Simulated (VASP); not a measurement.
Here is a VASP 6.6.1 calculation.

INCAR

```
PREC = Accurate ; ENCUT = 520
EDIFF = 1E-6 ; ISMEAR = -1
SIGMA = 0.05 ; LREAL = False
LASPH = True ; NELM = 150
ALGO = Normal ; ISIF = 2
LWAVE = False ; LCHARG = True
ISPIN = 2 ; MAGMOM = -0.785 -0.785
LORBIT = 11 ; LMAXMIX = 4
GGA = PE ; LELF = True
LVHAR = True ; NBANDS = 24
```

File KPOINTS:

```
regular mesh
0
Gamma
  13 13 13
```

File POSCAR:

```
Mn
1.0
    2.8552736135      0.0000000000      0.0000000000
    0.0000000000      2.8552736135      0.0000000000
    0.0000000000      0.0000000000      2.8552736135
Mn
2
Direct
    0.0000000000      0.0000000000      0.0000000000
    0.5000000000      0.5000000000      0.5000000000
```

Potentials or basis: VASP PAW PBE potentials, release 64 (Mn_pv).

Command:

```console
$ cat potpaw_PBE.64/Mn_pv/POTCAR > POTCAR
$ mpirun -np 1 vasp_std > vasp.out
```

**Question.** Estimate the net moment.

**Answer.** -1.96 μB per cell.

**Question.** Predict the site moments.

**Answer.** Mn -0.98 μB.

**Question.** Predict the pressure.

**Answer.** -13.4 GPa.

Caveat: the cell stands under tension.

The PBE single point behind this (2 atoms in its input) took 30 s on one MPI rank of Intel Xeon 6975P-C (Granite Rapids). The host was shared, so the time is rough.
